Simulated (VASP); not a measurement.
# FeO (Fm-3m) in VASP: notebook

Aim: see how the results for FeO move with the level of theory and the settings. Levels: PBE, PBEsol, revPBE, BLYP. Tasks: single point.

All numbers are computed with VASP 6.6.1; they aren't measurements. Logs are shortened: lines on timing, memory, paths and dates and some standing lists are left out, and cuts for length are marked.

### 1 The cell of the first run

Symmetry: Fm-3m, No. 225, cubic system. The conventional cell has a = 4.311 Å, b = 4.311 Å, c = 4.311 Å, α = 90.00°, β = 90.00°, γ = 90.00°. Fe (site symmetry m-3m) has 6 O at 2.16 Å within 2.9 Å. O (site symmetry m-3m) has 6 Fe at 2.16 Å within 2.9 Å.

### 2 Single point, PBE

Input file INCAR:

```
PREC = Accurate ; ENCUT = 700
EDIFF = 1E-6 ; ISMEAR = -1
SIGMA = 0.05 ; LREAL = F
LASPH = T ; NELM = 120
ALGO = Normal ; ISIF = 2
LWAVE = F ; LCHARG = T
GGA = PE ; LELF = T
LVHAR = T ; NBANDS = 18
GGA_COMPAT = F
```

Input file KPOINTS:

```
regular mesh
0
Gamma
  11 11 11
```

Input file POSCAR:

```
FeO
1.0
    0.0000000000      2.1554001600      2.1554001600
    2.1554001600      0.0000000000      2.1554001600
    2.1554001600      2.1554001600      0.0000000000
Fe O
1 1
Direct
    0.0000000000      0.0000000000      0.0000000000
    0.5000000000      0.5000000000      0.5000000000
```

Potentials or basis: VASP PAW PBE potentials, release 64 (Fe_sv, O).

Command:

```sh
> cat potpaw_PBE.64/Fe_sv/POTCAR potpaw_PBE.64/O/POTCAR > POTCAR
> mpirun -np 1 vasp_std > vasp.out
```

OUTCAR:

```text
PREC = Accurate
   ENCUT = 700
   EDIFF = 1E-6
   ISMEAR = -1
   LREAL = F
   LASPH = T
   NELM = 120
   ISIF = 2
   GGA = PE

 ion  position               nearest neighbor table
   1  0.000  0.000  0.000-   2 2.16   2 2.16   2 2.16   2 2.16   2 2.16   2 2.16
   2  0.500  0.500  0.500-   1 2.16   1 2.16   1 2.16   1 2.16   1 2.16   1 2.16

  LATTYP: Found a face centered cubic cell.
 ALAT       =     4.3108003200

  Lattice vectors:

 A1 = (   0.0000000000,   2.1554001600,   2.1554001600)
 A2 = (   2.1554001600,   0.0000000000,   2.1554001600)
 A3 = (   2.1554001600,   2.1554001600,   0.0000000000)

Analysis of symmetry for initial positions (statically):
=====================================================================
 Subroutine PRICEL returns:
 Original cell was already a primitive cell.

 Routine SETGRP: Setting up the symmetry group for a
 face centered cubic supercell.

 Subroutine GETGRP returns: Found 48 space group operations
 (whereof 48 operations were pure point group operations)
 out of a pool of 48 trial point group operations.

The static configuration has the point symmetry O_h .

Analysis of symmetry for dynamics (positions and initial velocities):
=====================================================================
 Subroutine PRICEL returns:
 Original cell was already a primitive cell.

 Routine SETGRP: Setting up the symmetry group for a
 face centered cubic supercell.

 Subroutine GETGRP returns: Found 48 space group operations
 (whereof 48 operations were pure point group operations)
 out of a pool of 48 trial point group operations.

The dynamic configuration has the point symmetry O_h .

 Subroutine INISYM returns: Found 48 space group operations
 (whereof 48 operations are pure point group operations),
 and found     1 'primitive' translations

----------------------------------------------------------------------------------------

                                     Primitive cell

  volume of cell :      20.0269

  direct lattice vectors                    reciprocal lattice vectors
     0.000000000  2.155400160  2.155400160    -0.231975486  0.231975486  0.231975486
     2.155400160  0.000000000  2.155400160     0.231975486 -0.231975486  0.231975486
     2.155400160  2.155400160  0.000000000     0.231975486  0.231975486 -0.231975486

  length of vectors
     3.048196139  3.048196139  3.048196139     0.401793328  0.401793328  0.401793328

  position of ions in fractional coordinates (direct lattice)
     0.000000000  0.000000000  0.000000000
     0.500000000  0.500000000  0.500000000

  ion indices of the primitive-cell ions
   primitive index   ion index
                 1           1
                 2           2

----------------------------------------------------------------------------------------

 KPOINTS: regular mesh

Automatic generation of k-mesh.
 Grid dimensions read from file:
 generate k-points for:   11   11   11

 Generating k-lattice:

  Cartesian coordinates                     Fractional coordinates (reciprocal lattice)
    -0.021088681  0.021088681  0.021088681     0.090909091  0.000000000  0.000000000
     0.021088681 -0.021088681  0.021088681     0.000000000  0.090909091  0.000000000
     0.021088681  0.021088681 -0.021088681     0.000000000  0.000000000  0.090909091

  Length of vectors
     0.036526666  0.036526666  0.036526666

  Shift w.r.t. Gamma in fractional coordinates (k-lattice)
     0.000000000  0.000000000  0.000000000

 Subroutine IBZKPT returns following result:
 ===========================================

 Found     56 irreducible k-points:

 Following reciprocal coordinates:
            Coordinates               Weight
  0.000000  0.000000  0.000000      1.000000
  0.090909  0.000000  0.000000      8.000000
  0.181818  0.000000  0.000000      8.000000
  0.272727  0.000000  0.000000      8.000000
  0.363636  0.000000  0.000000      8.000000
  0.454545  0.000000  0.000000      8.000000
[... 16 lines left out ...]
 -0.272727  0.181818  0.000000     24.000000
 -0.181818  0.181818  0.000000     12.000000
 [... further k-points ...]
   k-points           NKPTS =     56   k-points in BZ     NKDIM =     56   number of bands    NBANDS=     18
   number of dos      NEDOS =    301   number of ions     NIONS =      2
   total plane-waves  NPLWV =  21952
   dimension x,y,z NGX =    28 NGY =   28 NGZ =   28
   dimension x,y,z NGXF=    56 NGYF=   56 NGZF=   56
   ions per type =               1   1
   NGX,Y,Z   is equivalent  to a cutoff of  15.27, 15.27, 15.27 a.u.
   NGXF,Y,Z  is equivalent  to a cutoff of  30.54, 30.54, 30.54 a.u.
 SYSTEM =  unknown system
   PREC   = accura    normal or accurate (medium, high low for compatibility)
   ISTART =      0    job   : 0-new  1-cont  2-samecut
   ICHARG =      2    charge: 1-file 2-atom 10-const
   ISPIN  =      1    spin polarized calculation?
   LNONCOLLINEAR =      F non collinear calculations
   LSORBIT =      F    spin-orbit coupling
   LASPH  =      T    aspherical Exc in radial PAW
   ENCUT  =  700.0 eV  51.45 Ry    7.17 a.u.   6.58  6.58  6.58*2*pi/ulx,y,z
   NELM   =    120;   NELMIN=  2; NELMDL= -5     # of ELM steps
   EDIFF  = 0.1E-05   stopping-criterion for ELM
   LREAL  =      F    real-space projection
   EDIFFG = 0.1E-04   stopping-criterion for IOM
   NSW    =      0    number of steps for IOM
   IBRION =     -1    ionic relax: 0-MD 1-quasi-New 2-CG
   NFREE  =      0    steps in history (QN), initial steepest desc. (CG)
   ISIF   =      2    stress and relaxation
   ISYM   =      2    0-nonsym 1-usesym 2-fastsym
   POTIM  = 0.5000    time-step for ionic-motion
   TEBEG  =    0.0;   TEEND  =   0.0 temperature during run
   PSTRESS=    0.0 pullay stress
   NELECT =      22.0000    total number of electrons
   NUPDOWN=      -1.0000    fix difference up-down
   EMIN   =  10.00;   EMAX   =-10.00  energy-range for DOS
   EFERMI =   0.00;   METHOD = LEGACY
   ISMEAR =    -1;   SIGMA  =   0.05  broadening in eV -4-tet -1-fermi 0-gaus
   EFERMI_NEDOS =   21; number of points for ismear=-14 and -15
   IALGO  =     38    algorithm
   IMIX   =      4    mixing-type and parameters
     AMIX     =   0.40;   BMIX     =  1.00
     AMIX_MAG =   1.60;   BMIX_MAG =  1.00
  volume/ion in A,a.u.               =      10.01        67.57
  Fermi-wavevector in a.u.,A,eV,Ry     =   1.689187  3.192101 38.822236  2.853354
  Thomas-Fermi vector in A             =   2.771359
   LORBIT       =      0    0 simple, 1 ext, 2 COOP (PROOUT), +10 PAW based schemes
   GGA     = PE    functional components
   LHFCALC =     F    Hartree Fock is set to
   AEXX    =    0.0000 exact exchange contribution
   IVDW    =     0    specifies the selected vdW correction
   LEPSILON=     F    determine dielectric tensor
   LRPA    =     F    only Hartree local field effects (RPA)
 non-spin polarized calculation
  energy-cutoff  :      700.00
  volume of cell :       20.03
 maximum number of plane-waves:       869
   NGX = 13   NGY = 13   NGZ = 13

 number of electron      21.9999991 magnetization

 Free energy of the ion-electron system (eV)
  ---------------------------------------------------
  ext. energy  EPLUGINS =         0.00000000
  ---------------------------------------------------
  free energy    TOTEN  =       -13.63609233 eV

  energy without entropy =      -13.57567255  energy(sigma->0) =      -13.60588244

 E-fermi :   9.1086     XC(G=0): -12.5542

 val. band max:        9.1048200515   @ k =  -0.4545   0.3636   0.0000
 cond. band min:       9.1091375142   @ k =   0.3636   0.3636   0.0000
 fundamental gap:      0.0043174628
 Fermi energy:         9.1085775687

 k-point     1 :       0.0000    0.0000    0.0000
  band No.  band energies     occupation
      1     -77.6859      2.00000
      2     -43.7627      2.00000
      3     -43.7627      2.00000
      4     -43.7627      2.00000
      5     -11.3835      2.00000
      6       5.4335      2.00000
[... 10 lines left out ...]
     17      27.2697      0.00000
     18      27.2697      0.00000

 k-point     2 :       0.0909    0.0000    0.0000
  band No.  band energies     occupation
      1     -77.6854      2.00000
      2     -43.7675      2.00000
      3     -43.7633      2.00000
      4     -43.7633      2.00000
      5     -11.3066      2.00000
      6       4.8651      2.00000
[... 10 lines left out ...]
     17      27.0105      0.00000
     18      27.7015      0.00000

 k-point     3 :       0.1818    0.0000    0.0000
  band No.  band energies     occupation
      1     -77.6841      2.00000
      2     -43.7803      2.00000
      3     -43.7649      2.00000
      4     -43.7649      2.00000
      5     -11.0933      2.00000
      6       3.7188      2.00000
[... 10 lines left out ...]
     17      26.0083      0.00000
     18      28.2161      0.00000

 k-point     4 :       0.2727    0.0000    0.0000
  band No.  band energies     occupation
      1     -77.6824      2.00000
      2     -43.7971      2.00000
      3     -43.7670      2.00000
      4     -43.7670      2.00000
      5     -10.7965      2.00000
      6       2.5537      2.00000
[... 375 lines left out ...]
      4     -43.7718      2.00000
      5     -10.3077      2.00000
      6       1.6194      2.00000
[... 10 lines left out ...]
     17      23.5339      0.00000
     18      30.6240      0.00000

 k-point    23 :      -0.2727    0.1818    0.0000
  band No.  band energies     occupation
      1     -77.6805      2.00000
      2     -43.8055      2.00000
      3     -43.7814      2.00000
      4     -43.7689      2.00000
      5     -10.4834      2.00000
      6       1.9727      2.00000
[... 10 lines left out ...]
     17      24.2252      0.00000
     18      29.3564      0.00000

 k-point    24 :      -0.1818    0.1818    0.0000
  band No.  band energies     occupation
      1     -77.6819      2.00000
      2     -43.7954      2.00000
      3     -43.7764      2.00000
      4     -43.7663      2.00000
      5     -10.7238      2.00000
      6       2.5170      2.00000
[... 10 lines left out ...]
     17      25.2818      0.00000
     18      28.3713      0.00000

 [... further k-points ...]

------------------------ aborting loop because EDIFF is reached ----------------------------------------

  FORCE on cell =-STRESS in cart. coord.  units (eV):
  Direction    XX          YY          ZZ          XY          YZ          ZX
  --------------------------------------------------------------------------------------
  -------------------------------------------------------------------------------------
  Total       -3.3380095     -3.3380095     -3.3380095      0.0000000      0.0000000      0.0000000
  in kB     -267.0449827   -267.0449827   -267.0449827      0.0000000      0.0000000      0.0000000
  external PRESSURE =    -267.0449827 kB  Pullay stress =       0.0000000 kB

 VOLUME and BASIS-vectors are now :
 -----------------------------------------------------------------------------
  energy-cutoff  :      700.00
  volume of cell :       20.03
      direct lattice vectors                 reciprocal lattice vectors
     0.000000000  2.155400160  2.155400160    -0.231975486  0.231975486  0.231975486
     2.155400160  0.000000000  2.155400160     0.231975486 -0.231975486  0.231975486
     2.155400160  2.155400160  0.000000000     0.231975486  0.231975486 -0.231975486

 POSITION                                       TOTAL-FORCE (eV/Angst)
 -----------------------------------------------------------------------------------
      0.00000      0.00000      0.00000        -0.000000      0.000000     -0.000000
      2.15540      2.15540      2.15540         0.000000     -0.000000      0.000000
 -----------------------------------------------------------------------------------
    total drift:                                0.000000      0.000000      0.000000

  FREE ENERGIE OF THE ION-ELECTRON SYSTEM (eV)
  ---------------------------------------------------
  free  energy   TOTEN  =       -13.6360923253 eV

  energy  without entropy=      -13.5756725506  energy(sigma->0) =      -13.60588244
```

Wall time 16 s (1 thread of Intel Xeon 6975P-C (Granite Rapids), shared host); peak memory 0.17 GiB.

What came out:

```
Free energy            : -13.6361 eV
Pressure               : -26.7 GPa
Band gap on the k mesh : zero (bands 11 and 12 overlap by 0.82 eV)
```

Levels at points of the mesh, in eV from the Fermi level:
```csv
k point,band 7,band 8,band 9,band 10,band 11,band 12,band 13,band 14,band 15,band 16
"(0.00, 0.00, 0.00)",-3.68,-3.68,-1.28,-1.28,-1.28,-0.79,-0.79,0.95,16.04,18.16
```

Caveat: the cell stands under tension; the run has no spin polarisation; semilocal functionals often make such compounds metallic where correlation or magnetic order opens a gap, which also shifts bond lengths. Spin polarisation is off, so any magnetic state and its effect on volume and gap are missing.

### 3 Single point, PBEsol, collinear spin, ferromagnetic start

Input file INCAR:

```
ALGO     = Normal         # electronic algorithm
EDIFF    = 1E-6           # SCF threshold, eV
ENCUT    = 700            # plane-wave cutoff, eV
GGA      = PS             # functional
GGA_COMPAT= False        
ISIF     = 2              # what is computed and relaxed
ISMEAR   = -1             # smearing method
ISPIN    = 2              # spin polarisation
LASPH    = True           # aspherical terms in the spheres
LCHARG   = True           # write CHGCAR
LELF     = True           # ELF
LMAXMIX  = 4              # l up to which the mixer works
LORBIT   = 11             # projections on sites
LREAL    = False          # projectors in reciprocal space
LVHAR    = True         
LWAVE    = False          # write WAVECAR
MAGMOM   = 3 0            # initial moments
NBANDS   = 22             # bands
NELM     = 200            # most SCF steps
PREC     = Accurate       # precision mode
SIGMA    = 0.05           # smearing width, eV
```

Input file KPOINTS:

```
k-points
0
Gamma
  6 6 6
```

POSCAR is that of step 2.

Potentials or basis: VASP PAW PBE potentials, release 64 (Fe_sv, O).

Command:

```sh
> cat potpaw_PBE.64/Fe_sv/POTCAR potpaw_PBE.64/O/POTCAR > POTCAR
> mpirun -np 1 vasp_std > vasp.out
```

It took 14 s on 1 thread of Intel Xeon 6975P-C (Granite Rapids), shared host; peak memory 0.17 GiB.

Results (log left out):

```
Free energy                                           : -15.9419 eV
Pressure                                              : -9.2 GPa
Band gap on the k mesh                                : zero (filled and empty bands overlap)
Net moment                                            : 4.01 μB per cell
Site moments                                          : Fe +3.47; O +0.30 μB
Valence electrons inside the program's atomic spheres : Fe 13.61; O 4.97
```

Levels at points of the mesh, in eV from the Fermi level:
Spin up:
```csv
k point,band 10,band 11,band 12,band 13,band 14,band 15,band 16,band 17
"(0.00, 0.00, 0.00)",-3.90,-3.90,-3.68,-3.68,-0.08,15.01,16.78,16.78
"(0.50, 0.00, 0.00)",-3.07,-2.51,-0.34,-0.34,3.82,8.31,12.27,12.27
"(0.50, 0.50, 0.00)",-3.29,-2.79,-2.79,-2.78,5.08,8.53,10.54,14.47
```
Spin down:
| k point | band 6 | band 7 | band 8 | band 9 | band 10 | band 11 | band 12 | band 13 |
| --- | --- | --- | --- | --- | --- | --- | --- | --- |
| (0.00, 0.00, 0.00) | -3.33 | -3.33 | -3.33 | -0.75 | -0.75 | -0.75 | 0.12 | 0.12 |
| (0.50, 0.00, 0.00) | -8.12 | -5.23 | -5.23 | 0.40 | 0.40 | 0.60 | 2.75 | 2.75 |
| (0.50, 0.50, 0.00) | -7.00 | -4.51 | -4.51 | -2.18 | 0.67 | 0.76 | 0.76 | 1.09 |

Caveat: the k points lie up to 0.42 Å⁻¹ apart, too coarse for converged energies and pressures of a metal; the PAW data sets were made with another functional, which shifts forces and pressure a little; a cell with one magnetic atom can't hold antiferromagnetic order, which such compounds often take; semilocal functionals often make such compounds metallic where correlation or magnetic order opens a gap, which also shifts bond lengths. With open d or f shells a metallic result of PBEsol can be an artefact of self-interaction; +U or a hybrid may open a gap.

### 4 Single point, revPBE, collinear spin, ferromagnetic start

Input file INCAR:

```
SYSTEM = FeO
PREC     = Accurate       ! precision mode
ENCUT    = 700            ! plane-wave cutoff, eV
EDIFF    = 1E-6           ! SCF threshold, eV
ISMEAR   = -1             ! smearing method
SIGMA    = 0.05           ! smearing width, eV
LREAL    = .False.        ! projectors in reciprocal space
LASPH    = .True.         ! aspherical terms in the spheres
NELM     = 200            ! most SCF steps
ALGO     = Normal         ! electronic algorithm
ISIF     = 2              ! what is computed and relaxed
LWAVE    = .False.        ! write WAVECAR
LCHARG   = .True.         ! write CHGCAR
ISPIN    = 2              ! spin polarisation
MAGMOM   = 3 0            ! initial moments
LORBIT   = 11             ! projections on sites
LMAXMIX  = 4              ! l up to which the mixer works
GGA      = RE             ! functional
LELF     = .True.         ! ELF
LVHAR    = .True.       
NBANDS   = 22             ! bands
GGA_COMPAT= .False.
```

Input file KPOINTS:

```
regular mesh
0
Gamma
  6 6 6
  0 0 0
```

POSCAR is that of step 3.

Command:

```sh
> cat potpaw_PBE.64/Fe_sv/POTCAR potpaw_PBE.64/O/POTCAR > POTCAR
> mpirun -np 1 vasp_std > vasp.out
```

Run time: 31 s. Hardware: 1 thread of AMD EPYC 7R13 (Zen 3), shared host; peak memory 0.14 GiB.

It converged, with:

```
Free energy                                           : -14.3412 eV
Pressure                                              : 3.0 GPa
Band gap on the k mesh                                : zero (filled and empty bands overlap)
Net moment                                            : 4.00 μB per cell
Site moments                                          : Fe +3.49; O +0.29 μB
Valence electrons inside the program's atomic spheres : Fe 13.62; O 5.01
```

Levels at points of the mesh, in eV from the Fermi level:
Spin up:
```
           k point  band 10  band 11  band 12  band 13  band 14  band 15  band 16  band 17
(0.00, 0.00, 0.00)    -3.91    -3.91    -3.75    -3.75     0.00    15.25    16.93    16.93
(0.50, 0.00, 0.00)    -3.13    -2.57    -0.42    -0.42     3.99     8.42    12.46    12.46
(0.50, 0.50, 0.00)    -3.37    -2.89    -2.86    -2.86     5.22     8.67    10.68    14.64
```
Spin down:
```tsv
k point	band 5	band 6	band 7	band 8	band 9	band 10	band 11	band 12	band 13	band 14
(0.00, 0.00, 0.00)	-20.36	-3.36	-3.36	-3.36	-0.74	-0.74	-0.74	0.24	0.24	0.80
(0.50, 0.00, 0.00)	-19.18	-8.08	-5.22	-5.22	0.39	0.40	0.59	2.81	2.81	4.44
(0.50, 0.50, 0.00)	-19.17	-6.99	-4.53	-4.53	-2.14	0.74	0.74	0.79	1.18	6.62
```

Caveat: the k points lie up to 0.42 Å⁻¹ apart, too coarse for converged energies and pressures of a metal; the PAW data sets were made with another functional, which shifts forces and pressure a little; a cell with one magnetic atom can't hold antiferromagnetic order, which such compounds often take; semilocal functionals often make such compounds metallic where correlation or magnetic order opens a gap, which also shifts bond lengths. With open d or f shells a metallic result of revPBE can be an artefact of self-interaction; +U or a hybrid may open a gap.

(Continued in part 2 of 2.)

The gap in the log of VASP goes by the Fermi energy; the results here count the filled bands.